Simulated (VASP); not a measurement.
# Ru (Fd-3m) in VASP: a series of runs, part 2 of 2

VASP 6.6.1.

**5. Relaxation of cell and atoms, PBE**

This run uses another cell than the first one, of 40.79 Å³/atom.

File INCAR:

```
ALGO = Normal ; EDIFF = 1E-7
EDIFFG = -0.05 ; ENCUT = 500
GGA = PE ; GGA_COMPAT = F
IBRION = 2 ; ISIF = 3
ISMEAR = 0 ; LASPH = T
LCHARG = F ; LREAL = F
LWAVE = F ; NELM = 120
NELMIN = 4 ; NSW = 80
PREC = Accurate ; SIGMA = 0.1
```

File KPOINTS:

```
k-points
0
Gamma
  6 6 6
```

File POSCAR:

```
Ru
1.0
    0.0000000000      3.4423055673      3.4423055673
    3.4423055673      0.0000000000      3.4423055673
    3.4423055673      3.4423055673      0.0000000000
Ru
2
Direct
    0.0000000000      0.0000000000      0.0000000000
    0.2500000000      0.2500000000      0.2500000000
```

Potentials or basis: VASP PAW PBE potentials, release 64 (Ru_pv).

Run with:

```sh
$ cat potpaw_PBE.64/Ru_pv/POTCAR > POTCAR
$ mpirun -np 1 vasp_std > vasp.out
```

OUTCAR:

```text
EDIFF = 1E-7
   EDIFFG = -0.05
   ENCUT = 500
   GGA = PE
   IBRION = 2
   ISIF = 3
   ISMEAR = 0
   LASPH = T
   LREAL = F
   NELM = 120
   NELMIN = 4
   NSW = 80
   PREC = Accurate

 ion  position               nearest neighbor table
   1  0.000  0.000  0.000-   2 2.98   2 2.98   2 2.98   2 2.98
   2  0.250  0.250  0.250-   1 2.98   1 2.98   1 2.98   1 2.98

  LATTYP: Found a face centered cubic cell.
 ALAT       =     6.8846111346

  Lattice vectors:

 A1 = (   0.0000000000,   3.4423055673,   3.4423055673)
 A2 = (   3.4423055673,   0.0000000000,   3.4423055673)
 A3 = (   3.4423055673,   3.4423055673,   0.0000000000)

Analysis of symmetry for initial positions (statically):
=====================================================================
 Subroutine PRICEL returns:
 Original cell was already a primitive cell.

 Routine SETGRP: Setting up the symmetry group for a
 face centered cubic supercell.

 Subroutine GETGRP returns: Found 48 space group operations
 (whereof 24 operations were pure point group operations)
 out of a pool of 48 trial point group operations.

The static configuration has the point symmetry T_d .
 The point group associated with its full space group is O_h .

Analysis of symmetry for dynamics (positions and initial velocities):
=====================================================================
 Subroutine PRICEL returns:
 Original cell was already a primitive cell.

 Routine SETGRP: Setting up the symmetry group for a
 face centered cubic supercell.

 Subroutine GETGRP returns: Found 48 space group operations
 (whereof 24 operations were pure point group operations)
 out of a pool of 48 trial point group operations.

The dynamic configuration has the point symmetry T_d .
 The point group associated with its full space group is O_h .

 Subroutine INISYM returns: Found 48 space group operations
 (whereof 24 operations are pure point group operations),
 and found     1 'primitive' translations

----------------------------------------------------------------------------------------

                                     Primitive cell

  volume of cell :      81.5790

[... 84 lines left out ...]
   NFREE  =      1    steps in history (QN), initial steepest desc. (CG)
   ISIF   =      3    stress and relaxation
   ISYM   =      2    0-nonsym 1-usesym 2-fastsym
   POTIM  = 0.5000    time-step for ionic-motion
   TEBEG  =    0.0;   TEEND  =   0.0 temperature during run
   PSTRESS=    0.0 pullay stress
   NELECT =      28.0000    total number of electrons
   NUPDOWN=      -1.0000    fix difference up-down
   EMIN   =  10.00;   EMAX   =-10.00  energy-range for DOS
   EFERMI =   0.00;   METHOD = LEGACY
   ISMEAR =     0;   SIGMA  =   0.10  broadening in eV -4-tet -1-fermi 0-gaus
   EFERMI_NEDOS =   21; number of points for ismear=-14 and -15
   IALGO  =     38    algorithm
   IMIX   =      4    mixing-type and parameters
     AMIX     =   0.40;   BMIX     =  1.00
     AMIX_MAG =   1.60;   BMIX_MAG =  1.00
  volume/ion in A,a.u.               =      40.79       275.26
  Fermi-wavevector in a.u.,A,eV,Ry     =   1.146220  2.166042 17.875619  1.313821
  Thomas-Fermi vector in A             =   2.282906
   LORBIT       =      0    0 simple, 1 ext, 2 COOP (PROOUT), +10 PAW based schemes
   GGA     = PE    functional components
   LHFCALC =     F    Hartree Fock is set to
   AEXX    =    0.0000 exact exchange contribution
   IVDW    =     0    specifies the selected vdW correction
   LEPSILON=     F    determine dielectric tensor
   LRPA    =     F    only Hartree local field effects (RPA)
 conjugate gradient relaxation of ions
 non-spin polarized calculation
 Gauss-broadening in eV      SIGMA  =   0.10
  energy-cutoff  :      500.00
  volume of cell :       81.58
 maximum number of plane-waves:      2090
   NGX = 17   NGY = 17   NGZ = 17

--------------------------------------- Ionic step        1  -------------------------------------------

 number of electron      27.9999999 magnetization

 Free energy of the ion-electron system (eV)
  ---------------------------------------------------
  ext. energy  EPLUGINS =         0.00000000
  ---------------------------------------------------
  free energy    TOTEN  =       -10.88573613 eV

  energy without entropy =      -10.86006716  energy(sigma->0) =      -10.87290165

 E-fermi :   0.9070     XC(G=0):  -7.9095

 val. band max:        0.8956409636   @ k =   0.5000   0.0000   0.0000
 cond. band min:       0.9230800374   @ k =   0.3333   0.3333   0.0000
 fundamental gap:      0.0274390738
 Fermi energy:         0.9069806725

 k-point     1 :       0.0000    0.0000    0.0000
  band No.  band energies     occupation
      1     -41.1243      2.00000
      2     -41.1243      2.00000
      3     -41.1243      2.00000
      4     -41.0252      2.00000
      5     -41.0252      2.00000
      6     -41.0252      2.00000
[... 432 lines left out ...]
--------------------------------------- Ionic step        4  -------------------------------------------

 number of electron      28.0000004 magnetization

 Free energy of the ion-electron system (eV)
  ---------------------------------------------------
  ext. energy  EPLUGINS =         0.00000000
  ---------------------------------------------------
  free energy    TOTEN  =       -16.09903070 eV

  energy without entropy =      -16.08698029  energy(sigma->0) =      -16.09300550

 E-fermi :   6.9735     XC(G=0): -11.3227

 val. band max:        6.9470748051   @ k =   0.5000   0.1667   0.0000
 cond. band min:       7.0968192058   @ k =  -0.1667   0.1667   0.0000
 fundamental gap:      0.1497444008
 Fermi energy:         6.9735428476

 k-point     1 :       0.0000    0.0000    0.0000
  band No.  band energies     occupation
      1     -36.1427      2.00000
      2     -36.1427      2.00000
      3     -36.1427      2.00000
      4     -35.2746      2.00000
      5     -35.2746      2.00000
      6     -35.2746      2.00000
[... 354 lines left out ...]
  FREE ENERGIE OF THE ION-ELECTRON SYSTEM (eV)
  ---------------------------------------------------
  free  energy   TOTEN  =       -16.0990307038 eV

  energy  without entropy=      -16.0869802947  energy(sigma->0) =      -16.09300550

 reached required accuracy - stopping structural energy minimisation
```

OSZICAR:

```text
N       E                     dE             d eps       ncg     rms          rms(c)
DAV:   1     0.204867401720E+03    0.20487E+03   -0.16339E+04   712   0.136E+03
DAV:   2    -0.517163680160E+01   -0.21004E+03   -0.20659E+03   640   0.368E+02
DAV:   3    -0.111555544636E+02   -0.59839E+01   -0.54976E+01   718   0.536E+01
[... 44 lines left out ...]
DAV:   5    -0.160990304486E+02   -0.11454E-04   -0.12989E-04   684   0.934E-02    0.260E-02
DAV:   6    -0.160990300489E+02    0.39967E-06   -0.39918E-06   736   0.203E-02    0.315E-03
DAV:   7    -0.160990305333E+02   -0.48436E-06   -0.49710E-07   628   0.553E-03    0.139E-03
DAV:   8    -0.160990306924E+02   -0.15907E-06   -0.22360E-08   310   0.130E-03    0.216E-04
DAV:   9    -0.160990307038E+02   -0.11434E-07   -0.34015E-09   306   0.430E-04
   4 F= -.16099031E+02 E0= -.16093005E+02  d E =-.521329E+01
```

CONTCAR:

```text
Ru
   1.00000000000000
     0.0000000000000000    2.7294754995245336    2.7294754995245336
     2.7294754995245336    0.0000000000000000    2.7294754995245336
     2.7294754995245336    2.7294754995245336    0.0000000000000000
  Ru
     2
Direct
     0.0000000000000000    0.0000000000000000    1.0000000000000000
     0.2500000000000000    0.2500000000000000    0.2500000000000000

  0.00000000E+00  0.00000000E+00  0.00000000E+00
  0.00000000E+00  0.00000000E+00  0.00000000E+00
```

Wall time 61 s (1 thread of Intel Xeon Platinum 8259CL at 2.50GHz (Skylake/Cascade Lake), shared host); peak memory 0.21 GiB.

What came out:

```
Free energy                           : -16.0990 eV
Relaxed volume                        : 20.33 Å³/atom
Relaxed cell                          : a = 3.860 Å, b = 3.860 Å, c = 3.860 Å, α = 60.00°, β = 60.00°, γ = 60.00°
Space group after relaxing (to 0.1 Å) : Fd-3m (No. 227)
Energy gained by relaxing             : 2606.6 meV/atom
Ionic steps                           : 4
Pressure after relaxing               : -0.1 GPa
Band gap on the k mesh                : zero (bands 14 and 15 overlap by 0.72 eV)
```

The path:
| step | energy change (eV) | largest force (eV/Å) | pressure (GPa) | volume (Å³) |
| --- | --- | --- | --- | --- |
| 1 | 0.0000 | 0.0000 | -19.67 | 81.58 |
| 2 | -4.7989 | 0.0000 | 29.78 | 35.59 |
| 3 | -5.2082 | 0.0000 | -2.50 | 41.30 |
| 4 | -5.2133 | 0.0000 | -0.08 | 40.67 |

Final structure:
```
CELL_PARAMETERS angstrom
0.00000 2.72948 2.72948
2.72948 0.00000 2.72948
2.72948 2.72948 0.00000
ATOMIC_POSITIONS crystal
Ru 0.00000 0.00000 0.00000
Ru 0.25000 0.25000 0.25000
```

Levels at points of the mesh, in eV from the Fermi level:
```csv
k point,band 10,band 11,band 12,band 13,band 14,band 15,band 16,band 17,band 18
"(0.00, 0.00, 0.00)",-3.16,-3.16,-3.16,-0.45,-0.45,-0.45,1.85,1.85,10.93
"(0.50, 0.00, 0.00)",-3.40,-3.40,-3.16,-0.35,0.23,0.23,1.40,1.40,3.06
"(0.50, 0.50, 0.00)",-3.38,-1.37,-1.37,-1.23,-1.23,1.69,1.69,3.37,3.37
```

Caveat: the volume moved by over 15 % at a fixed basis, so the end points are rough.

**6. Overview**

```csv
task,cell,k mesh,cutoff (eV),gap on the mesh (eV),pressure (GPa),relaxed volume (Å³/atom)
relaxation of cell and atoms,"relaxed from a = 3.854 Å, angles 60.0°, 2 atoms",14 × 14 × 14,600,none,0.0,20.31
single point,"a = 4.868 Å, angles 60.0°, 2 atoms",4 × 4 × 4,500,none,-19.7,-
single point,"a = 3.854 Å, angles 60.0°, 2 atoms",6 × 6 × 6,500,none,0.6,-
relaxation of cell and atoms,"relaxed from a = 4.868 Å, angles 60.0°, 2 atoms",6 × 6 × 6,500,none,-0.1,20.33
```

Alike in all rows: level PBE; potentials or basis VASP PAW PBE potentials, release 64 (Ru_pv); no spin polarisation; smearing gaussian 0.1 eV.

Caveats: some runs use coarse meshes; the volume moved by over 15 % at a fixed basis, so the end points are rough (at least some runs).

Absolute energies hang on the potentials; compare differences alone.
